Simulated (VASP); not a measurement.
Wanted: the native input for a VASP 6.6.1 run.

| Quantity | Value |
| --- | --- |
| Task | single point |
| Functional | r2SCAN |
| Potentials or basis | VASP PAW PBE potentials, release 64 (Zr_sv) |
| Cutoff | 520 eV |
| k mesh | 20 × 20 × 20 |
| Occupations | fermi-dirac, width 0.05 eV |
| Spin | collinear spin |
| Starting moments | [1.0] μB |
| Dipole correction | no |
| Further INCAR settings | ALGO = Normal; EDIFF = 1e-06; NBANDS = 16 |

Zr:

```
Zr
1.0
     0.00000    2.26511    2.26511
     2.26511    0.00000    2.26511
     2.26511    2.26511    0.00000
Zr
1
Direct
  0.00000 0.00000 0.00000
```

This isn't the form of Zr at room conditions, which is hcp.

The input as run:

POSCAR

```
Zr
1.0
    0.0000000000      2.2651142321      2.2651142321
    2.2651142321      0.0000000000      2.2651142321
    2.2651142321      2.2651142321      0.0000000000
Zr
1
Direct
    0.0000000000      0.0000000000      0.0000000000
```

INCAR.step1

```
  PREC = Accurate
  ENCUT = 520
  ISMEAR = -1
  SIGMA = 0.05
  LREAL = F
  LASPH = T
  NELM = 150
  ISPIN = 2
  MAGMOM = 1
  LMAXMIX = 4
  NBANDS = 16
  GGA = PE
  ALGO = Normal
  EDIFF = 1E-4
  LWAVE = T
  LCHARG = F
```

INCAR.step2

```
  PREC = Accurate
  ENCUT = 520
  EDIFF = 1E-6
  ISMEAR = -1
  SIGMA = 0.05
  LREAL = F
  LASPH = T
  NELM = 150
  ALGO = Normal
  ISIF = 2
  LWAVE = F
  LCHARG = F
  ISPIN = 2
  MAGMOM = 1
  LORBIT = 11
  LMAXMIX = 4
  METAGGA = R2SCAN
  LMIXTAU = T
  NBANDS = 16
  ISTART = 1
```

KPOINTS

```
regular mesh
0
Gamma
  20 20 20
```

Potentials or basis: VASP PAW PBE potentials, release 64 (Zr_sv).

The run is started by

```bash
$ cat potpaw_PBE.64/Zr_sv/POTCAR > POTCAR
$ cp INCAR.step1 INCAR
$ mpirun -np 1 vasp_std > vasp.out
$ cp INCAR.step2 INCAR
$ mpirun -np 1 vasp_std > vasp.out
```

Results of the run:

* Pressure: 0.4 GPa
* Band gap on the k mesh: zero (filled and empty bands overlap)
* Net moment: 0.00 μB per cell
* Valence electrons inside the program's atomic spheres: Zr 9.79

Caveat: the PAW data sets were made with another functional, which shifts forces and pressure a little.

Run time: 11 min on 1 thread of Intel Xeon 8259CL, with other jobs on the host, peak memory 0.26 GiB.
